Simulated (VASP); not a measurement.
**GaN: relaxation of shape and atoms at fixed volume with PBE**

GaN:

```xyz
4
Lattice="3.3223 0.0000 0.0000 -1.6612 2.8772 0.0000 0.0000 0.0000 5.4123" Properties=species:S:1:pos:R:3 pbc="T T T"
Ga    0.0000    1.9181   -0.0047
Ga    1.6612    0.9591    2.7014
N     0.0000    1.9181    2.0343
N     1.6612    0.9591    4.7404
```

```json
{
 "Program": "VASP 6.6.1",
 "Task": "relaxation of shape and atoms at fixed volume",
 "Functional": "PBE",
 "Potentials or basis": "VASP PAW PBE potentials, release 64 (Ga_d, N)",
 "Cutoff": "600 eV",
 "k mesh": "12 × 12 × 6",
 "Occupations": "gaussian, width 0.02 eV",
 "Spin": "no spin polarisation",
 "Dipole correction": "no",
 "Further INCAR settings": "ALGO = Normal; EDIFF = 1e-06; IBRION = 2; EDIFFG = -0.01; NSW = 50; ISIF = 4"
}
```

```json
{
 "Energy gained by relaxing": "0.0 meV/atom",
 "Ionic steps": "2",
 "Pressure after relaxing": "-13.2 GPa",
 "Band gap on the k mesh": "1.08 eV"
}
```

Final structure:
```
Ga N
1.0
     3.32167    0.00000    0.00000
    -1.66084    2.87665    0.00000
     0.00000    0.00000    5.41439
Ga N
2 2
Cartesian
  0.0000 1.9178 5.4091
  1.6608 0.9589 2.7019
  0.0000 1.9178 2.0357
  1.6608 0.9589 4.7429
```

Levels at points of the mesh, in eV from the valence-band top:
```tsv
k point	band 16	band 17	band 18	band 19	band 20	band 21
(0.00, 0.00, 0.00)	-0.02	0.00	0.00	1.08	3.47	8.47
(0.50, 0.00, 0.00)	-2.33	-1.85	-0.86	4.69	4.75	5.77
(0.00, 0.00, 0.50)	-0.45	-0.45	-0.45	3.46	3.46	7.81
(0.50, 0.00, 0.50)	-1.66	-1.64	-1.64	3.98	3.98	6.98
```

It took 100 s on 1 thread of AMD EPYC 9R45 96-Core Processor (Zen 5), with other jobs on the host, peak memory 0.22 GiB.
